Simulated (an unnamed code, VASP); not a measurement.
Ru in VASP and in the unnamed code

```
Ru
1.0
     2.58210    0.00000    0.00000
    -1.29105    2.23616    0.00000
     0.00000    0.00000    4.25238
Ru
2
Direct
  0.30328 0.60656 0.25000
  0.69672 0.39344 0.75000
```

Change from the starting cell: mode 5 frozen in at -0.140 Å, equal normal strain along x and y -0.0400.

Alike in both runs: task single point; functional PBEsol; k mesh 18 × 18 × 10; occupations gaussian, width 0.15 eV; no spin polarisation.

|  | VASP | unnamed code |
| --- | --- | --- |
| version | VASP 6.6.1 | unnamed code |
| potentials or method | VASP PAW PBE potentials, release 64 (Ru_pv) | scalar-relativistic, plane waves, PAW |
| plane-wave cutoff (eV) | 520 | 420 |
| valence electrons in the cell | 28 | 32 |

|  | VASP | unnamed code | unnamed code less VASP |
| --- | --- | --- | --- |
| gap on the k mesh at the Fermi level (eV) | none | none | - |
| pressure (GPa) | 38.5 | 38.4 | -0.11 |
| traceless stress, the component that is largest in VASP (GPa) | 12.79 | 12.76 | -0.031 |
| rms of the force components (eV/Å) | 1.313 | 1.315 | +0.0016 |

VASP's potentials were made for PBE, not for PBEsol, and the unnamed code warns of the same on its side. Atom by atom the forces differ by 0.002 eV/Å (rms over components). A gap of «none» marks a metal or a gap that the smearing closes. Both programs put the cell under a high pressure, so it lies far from rest at this level. With one functional, cell and mesh, what is left measures potentials, basis and numerics. VASP's potentials hold 28 valence electrons a cell and the unnamed code's 32, so a difference there can come from the potentials and not from the codes.

Run times:

|  | VASP | unnamed code |
| --- | --- | --- |
| wall time | not given | 6.7 s |
| run on | 1 core | 1 thread |
| processor | Intel Xeon 6975P-C (Granite Rapids) | Intel Xeon 6975P-C (Granite Rapids) |
| launch command | `mpirun -np 1 vasp_std > vasp.out` | `dft run input.yaml --threads 1 --pin off --max-ram 2048MiB --backend cpu --events-out ev --progress --plain --runs-dir out` |

Each run was timed once on a shared host, so it is rough. A time includes anything else that the run computed. The unnamed code was a development build. These times show the scale of the cost.
